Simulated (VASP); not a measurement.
# RaSi2 (P-3m1) in VASP: single point with PBE

Aim: the single point of RaSi2 with PBE.

All numbers are computed with VASP 6.6.1; they aren't measurements. Logs are shortened: lines on timing, memory, paths and dates and some standing lists are left out, and cuts for length are marked.

### Step 1. The cell of the first run

The structure is trigonal, space group P-3m1 (No. 164). The conventional cell has a = 4.100 Å, b = 4.100 Å, c = 5.608 Å, α = 90.00°, β = 90.00°, γ = 120.00°. Within 4.5 Å of Ra (site symmetry -3m) lie 12 Si at 3.40 to 3.95 Å and 6 Ra at 4.10 Å. Within 3.5 Å of Si (site symmetry 3m) lie 3 Si at 2.48 Å and 3 Ra at 3.40 Å.

### Step 2. Single point, PBE

The input, POSCAR:

```
RaSi2
1.0
    4.1003705029     -0.0000000001      0.0000000000
   -2.0501852514      3.5510250205      0.0000000000
    0.0000000000      0.0000000000      5.6078162917
Ra Si
1 2
Direct
    0.0000000000      0.0000000000      0.0000000000
    0.3333333333      0.6666666667      0.4355572404
    0.6666666667      0.3333333333      0.5644427596
```

The input, INCAR.step1:

```
SYSTEM = RaSi2
PREC = Accurate
ENCUT = 520
EDIFF = 1E-6
ISMEAR = 0
SIGMA = 0.05
LREAL = .False.
LASPH = .True.
NELM = 100
ALGO = Normal
ISIF = 2
LWAVE = .False.
LCHARG = .True.
GGA = PE
NBANDS = 16
```

The input, KPOINTS.step1:

```
Automatic mesh
0
Gamma
  10 10 6
  0 0 0
```

The input, INCAR.step2:

```
SYSTEM = RaSi2
PREC = Accurate
ENCUT = 520
EDIFF = 1E-6
ISMEAR = -5
SIGMA = 0.05
LREAL = .False.
LASPH = .True.
NELM = 100
ALGO = Normal
ISIF = 2
LWAVE = .False.
LCHARG = .False.
GGA = PE
LORBIT = 10
NEDOS = 1001
ICHARG = 11
```

The input, KPOINTS.step2:

```
Automatic mesh
0
Gamma
  15 15 9
  0 0 0
```

Potentials or basis: VASP PAW PBE potentials, release 64 (Ra_sv, Si).

Started as:

```sh
> cat potpaw_PBE.64/Ra_sv/POTCAR potpaw_PBE.64/Si/POTCAR > POTCAR
> cp INCAR.step1 INCAR
> cp KPOINTS.step1 KPOINTS
> mpirun -np 1 vasp_std > vasp.out
> cp INCAR.step2 INCAR
> cp KPOINTS.step2 KPOINTS
> mpirun -np 1 vasp_std > vasp.out
```

OUTCAR:

```text
SYSTEM = RaSi2
   PREC = Accurate
   ENCUT = 520
   EDIFF = 1E-6
   ISMEAR = -5
   LREAL = .False.
   LASPH = .True.
   NELM = 100
   ISIF = 2
   GGA = PE
   LORBIT = 10
   ICHARG = 11

 ion  position               nearest neighbor table
   1  0.000  0.000  0.000-   2 3.40   3 3.40   3 3.40   2 3.40   3 3.40   2 3.40
   2  0.333  0.667  0.436-   3 2.48   3 2.48   3 2.48   1 3.40   1 3.40   1 3.40
   3  0.667  0.333  0.564-   2 2.48   2 2.48   2 2.48   1 3.40   1 3.40   1 3.40

  LATTYP: Found a hexagonal cell.
 ALAT       =     4.1003705029
 C/A-ratio  =     1.3676364825

  Lattice vectors:

 A1 = (   4.1003705029,  -0.0000000001,   0.0000000000)
 A2 = (  -2.0501852514,   3.5510250205,   0.0000000000)
 A3 = (   0.0000000000,   0.0000000000,   5.6078162917)

Analysis of symmetry for initial positions (statically):
=====================================================================
 Subroutine PRICEL returns:
 Original cell was already a primitive cell.

 Routine SETGRP: Setting up the symmetry group for a
 hexagonal supercell.

 Subroutine GETGRP returns: Found 12 space group operations
 (whereof 12 operations were pure point group operations)
 out of a pool of 24 trial point group operations.

The static configuration has the point symmetry D_3d.

Analysis of symmetry for dynamics (positions and initial velocities):
=====================================================================
 Subroutine PRICEL returns:
 Original cell was already a primitive cell.

 Routine SETGRP: Setting up the symmetry group for a
 hexagonal supercell.

 Subroutine GETGRP returns: Found 12 space group operations
 (whereof 12 operations were pure point group operations)
 out of a pool of 24 trial point group operations.

The dynamic configuration has the point symmetry D_3d.

 Subroutine INISYM returns: Found 12 space group operations
 (whereof 12 operations are pure point group operations),
 and found     1 'primitive' translations

----------------------------------------------------------------------------------------

                                     Primitive cell

  volume of cell :      81.6527

  direct lattice vectors                    reciprocal lattice vectors
     4.100370503 -0.000000000  0.000000000     0.243880400  0.140804415  0.000000000
    -2.050185251  3.551025021  0.000000000     0.000000000  0.281608830  0.000000000
     0.000000000  0.000000000  5.607816292     0.000000000  0.000000000  0.178322532

  length of vectors
     4.100370503  4.100370503  5.607816292     0.281608830  0.281608830  0.178322532

  position of ions in fractional coordinates (direct lattice)
     0.000000000  0.000000000  0.000000000
     0.333333333  0.666666667  0.435557240
     0.666666667  0.333333333  0.564442760

  ion indices of the primitive-cell ions
   primitive index   ion index
                 1           1
                 2           2
                 3           3

----------------------------------------------------------------------------------------

 KPOINTS: Automatic mesh

Automatic generation of k-mesh.
 Grid dimensions read from file:
 generate k-points for:   15   15    9

 Generating k-lattice:

  Cartesian coordinates                     Fractional coordinates (reciprocal lattice)
     0.016258693  0.009386961  0.000000000     0.066666667  0.000000000  0.000000000
     0.000000000  0.018773922  0.000000000     0.000000000  0.066666667  0.000000000
     0.000000000  0.000000000  0.019813615     0.000000000  0.000000000  0.111111111

  Length of vectors
     0.018773922  0.018773922  0.019813615

  Shift w.r.t. Gamma in fractional coordinates (k-lattice)
     0.000000000  0.000000000  0.000000000

 TETIRR: Found   2940 inequivalent tetrahedra from    12150

 Subroutine IBZKPT returns following result:
 ===========================================

 Found    211 irreducible k-points:

 Following reciprocal coordinates:
            Coordinates               Weight
  0.000000  0.000000  0.000000      1.000000
  0.066667  0.000000  0.000000      6.000000
  0.133333  0.000000  0.000000      6.000000
  0.200000  0.000000  0.000000      6.000000
  0.266667  0.000000  0.000000      6.000000
  0.333333  0.000000  0.000000      6.000000
[... 16 lines left out ...]
  0.333333  0.200000  0.000000     12.000000
  0.400000  0.200000  0.000000      6.000000
 [... further k-points ...]
   k-points           NKPTS =    211   k-points in BZ     NKDIM =    211   number of bands    NBANDS=     13
   number of dos      NEDOS =   1001   number of ions     NIONS =      3
   total plane-waves  NPLWV =  37800
   dimension x,y,z NGX =    30 NGY =   30 NGZ =   42
   dimension x,y,z NGXF=    60 NGYF=   60 NGZF=   84
   ions per type =               1   2
   NGX,Y,Z   is equivalent  to a cutoff of  12.16, 12.16, 12.45 a.u.
   NGXF,Y,Z  is equivalent  to a cutoff of  24.33, 24.33, 24.90 a.u.
 SYSTEM =  RaSi2
   PREC   = accura    normal or accurate (medium, high low for compatibility)
   ISTART =      0    job   : 0-new  1-cont  2-samecut
   ICHARG =     11    charge: 1-file 2-atom 10-const
   ISPIN  =      1    spin polarized calculation?
   LNONCOLLINEAR =      F non collinear calculations
   LSORBIT =      F    spin-orbit coupling
   LASPH  =      T    aspherical Exc in radial PAW
   ENCUT  =  520.0 eV  38.22 Ry    6.18 a.u.   7.62  7.62 10.43*2*pi/ulx,y,z
   NELM   =    100;   NELMIN=  2; NELMDL=  0     # of ELM steps
   EDIFF  = 0.1E-05   stopping-criterion for ELM
   LREAL  =      F    real-space projection
   EDIFFG = 0.1E-04   stopping-criterion for IOM
   NSW    =      0    number of steps for IOM
   IBRION =     -1    ionic relax: 0-MD 1-quasi-New 2-CG
   NFREE  =      0    steps in history (QN), initial steepest desc. (CG)
   ISIF   =      2    stress and relaxation
   ISYM   =      2    0-nonsym 1-usesym 2-fastsym
   POTIM  = 0.5000    time-step for ionic-motion
   TEBEG  =    0.0;   TEEND  =   0.0 temperature during run
   PSTRESS=    0.0 pullay stress
   NELECT =      18.0000    total number of electrons
   NUPDOWN=      -1.0000    fix difference up-down
   EMIN   =  10.00;   EMAX   =-10.00  energy-range for DOS
   EFERMI =   0.00;   METHOD = LEGACY
   ISMEAR =    -5;   SIGMA  =   0.05  broadening in eV -4-tet -1-fermi 0-gaus
   EFERMI_NEDOS =   21; number of points for ismear=-14 and -15
   IALGO  =     38    algorithm
   IMIX   =      4    mixing-type and parameters
     AMIX     =   0.40;   BMIX     =  1.00
     AMIX_MAG =   1.60;   BMIX_MAG =  1.00
  volume/ion in A,a.u.               =      27.22       183.67
  Fermi-wavevector in a.u.,A,eV,Ry     =   0.988953  1.868849 13.306868  0.978027
  Thomas-Fermi vector in A             =   2.120516
   LORBIT       =     10    0 simple, 1 ext, 2 COOP (PROOUT), +10 PAW based schemes
   GGA     = PE    functional components
   LHFCALC =     F    Hartree Fock is set to
   AEXX    =    0.0000 exact exchange contribution
   IVDW    =     0    specifies the selected vdW correction
   LEPSILON=     F    determine dielectric tensor
   LRPA    =     F    only Hartree local field effects (RPA)
 non-spin polarized calculation
 Fermi weights with tetrahedron method with Bloechl corrections
  energy-cutoff  :      520.00
  volume of cell :       81.65
 maximum number of plane-waves:      2223

 number of electron      18.0000001 magnetization

 Free energy of the ion-electron system (eV)
  ---------------------------------------------------
  ext. energy  EPLUGINS =         0.00000000
  ---------------------------------------------------
  free energy    TOTEN  =       -12.86283157 eV

  energy without entropy =      -12.86283157  energy(sigma->0) =      -12.86283157

 E-fermi :   5.8500     XC(G=0):  -9.5323

 val. band max:        5.8782867216   @ k =   0.2667   0.0000   0.2222
 cond. band min:       5.7477392921   @ k =   0.3333   0.0000   0.2222
 fundamental gap:     -0.1305474294
 Fermi energy:         5.8500442883

 k-point     1 :       0.0000    0.0000    0.0000
  band No.  band energies     occupation
      1     -24.0998      2.00000
      2      -6.2582      2.00000
      3      -5.3924      2.00000
      4      -5.3924      2.00000
      5      -4.9443      2.00000
      6       2.9570      2.00000
      7       4.1885      2.00000
      8       4.1885      2.00000
      9       4.2993      2.00000
     10       6.0294      0.00000
     11       7.8188      0.00000
     12       7.8188      0.00000
     13       9.2795      0.00000

 k-point     2 :       0.0667    0.0000    0.0000
  band No.  band energies     occupation
      1     -24.0963      2.00000
      2      -6.2440      2.00000
      3      -5.5136      2.00000
      4      -5.4063      2.00000
      5      -4.8344      2.00000
      6       2.7881      2.00000
      7       3.9144      2.00000
      8       4.1276      2.00000
      9       4.4243      2.00000
     10       6.3976      0.00000
     11       7.6535      0.00000
     12       7.9109      0.00000
     13       9.1513      0.00000

 k-point     3 :       0.1333    0.0000    0.0000
  band No.  band energies     occupation
      1     -24.0864      2.00000
      2      -6.2033      2.00000
      3      -5.7572      2.00000
      4      -5.4452      2.00000
      5      -4.6101      2.00000
      6       2.2508      2.00000
      7       3.5558      2.00000
      8       3.9688      2.00000
      9       4.7642      2.00000
     10       6.6800      0.00000
     11       7.7655      0.00000
     12       8.1519      0.00000
     13       8.6111      0.00000
[... 305 lines left out ...]
 k-point    23 :       0.3333    0.2000    0.0000
  band No.  band energies     occupation
      1     -24.0146      2.00000
      2      -6.6340      2.00000
      3      -6.0162      2.00000
      4      -5.8868      2.00000
      5      -2.5803      2.00000
      6      -1.1494      2.00000
      7       1.7468      2.00000
      8       3.1259      2.00000
      9       4.6465      2.00000
     10       6.8547      0.00000
     11       8.3982      0.00000
     12       8.6379      0.00000
     13       9.5362      0.00000

 k-point    24 :       0.4000    0.2000    0.0000
  band No.  band energies     occupation
      1     -24.0117      2.00000
      2      -6.6527      2.00000
      3      -6.0488      2.00000
      4      -5.8741      2.00000
      5      -2.2965      2.00000
      6      -1.4680      2.00000
      7       1.6689      2.00000
      8       3.1438      2.00000
      9       4.5296      2.00000
     10       6.7975      0.00000
     11       8.3958      0.00000
     12       9.0285      0.00000
     13       9.6043      0.00000

 [... further k-points ...]
[... 5 lines left out ...]
  --------------------------------------------------------------------------------------
  -------------------------------------------------------------------------------------
  Total       -0.0289567     -0.0289567     -0.0332296      0.0000000      0.0000000     -0.0000000
  in kB       -0.5681843     -0.5681843     -0.6520270      0.0000000      0.0000000     -0.0000000
  external PRESSURE =      -0.5961319 kB  Pullay stress =       0.0000000 kB

 VOLUME and BASIS-vectors are now :
 -----------------------------------------------------------------------------
  energy-cutoff  :      520.00
  volume of cell :       81.65
      direct lattice vectors                 reciprocal lattice vectors
     4.100370503 -0.000000000  0.000000000     0.243880400  0.140804415  0.000000000
    -2.050185251  3.551025021  0.000000000     0.000000000  0.281608830  0.000000000
     0.000000000  0.000000000  5.607816292     0.000000000  0.000000000  0.178322532

 POSITION                                       TOTAL-FORCE (eV/Angst)
 -----------------------------------------------------------------------------------
      0.00000      0.00000      0.00000        -0.000000      0.000000     -0.000000
     -0.00000      2.36735      2.44252        -0.000000      0.000000     -0.006272
      2.05019      1.18368      3.16529         0.000000      0.000000      0.006272
 -----------------------------------------------------------------------------------
    total drift:                               -0.000000      0.000000      0.000000

  FREE ENERGIE OF THE ION-ELECTRON SYSTEM (eV)
  ---------------------------------------------------
  free  energy   TOTEN  =       -12.8628315716 eV

  energy  without entropy=      -12.8628315716  energy(sigma->0) =      -12.86283157

 total charge

# of ion       s       p       d       f       tot
--------------------------------------------------
    1        1.999   5.253   0.274   0.037   7.563
    2        0.776   0.844   0.000   0.000   1.620
    3        0.776   0.844   0.000   0.000   1.620
--------------------------------------------------
tot          3.551   6.941   0.274   0.037  10.803
```

Wall time 3.1 min (1 thread of Intel Xeon Platinum 8488C (Sapphire Rapids), shared host); peak memory 0.42 GiB.

Results:

| Property | Result |
| --- | --- |
| Valence electrons inside the program's atomic spheres | Ra 7.56; Si 1.62 |

Caveat: spin-orbit coupling is left out, which moves the levels of the heavy elements.
